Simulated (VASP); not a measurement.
A run of VASP 6.6.1:

File INCAR:

```
SYSTEM = Al
  ALGO = Normal
  EDIFF = 1E-7
  EDIFFG = -0.005
  ENCUT = 500
  GGA = CA
  GGA_COMPAT = .FALSE.
  IBRION = 2
  ISIF = 3
  ISMEAR = 0
  LASPH = .TRUE.
  LCHARG = .FALSE.
  LREAL = .FALSE.
  LWAVE = .FALSE.
  NELM = 120
  NELMIN = 4
  NSW = 100
  PREC = Accurate
  SIGMA = 0.1
```

Contents of KPOINTS:

```
k-points
0
G
  18 18 10
  0 0 0
```

POSCAR

```
Al
1.0
    2.8124553515      0.0000000000      0.0000000000
   -1.4062276757      2.4356577814      0.0000000000
    0.0000000000      0.0000000000      4.8668500000
Al
2
Direct
    0.6666666700      0.3333333300      0.7500000000
    0.3333333300      0.6666666700      0.2500000000
```

Potentials or basis: VASP PAW LDA potentials, release 64 (Al).

Command:

```console
$ cat potpaw_LDA.64/Al/POTCAR > POTCAR
$ mpirun -np 1 vasp_std > vasp.out
```

Hardware: 1 thread of Intel(R) Xeon(R) Processor (Emerald Rapids), on a shared host.

How long does it take, and how much memory?

Run time: 3 min on 1 thread of Intel(R) Xeon(R) Processor (Emerald Rapids), with other jobs on the host, peak memory 0.16 GiB. Counts: scf iterations 56, k points 222, ion steps 11.
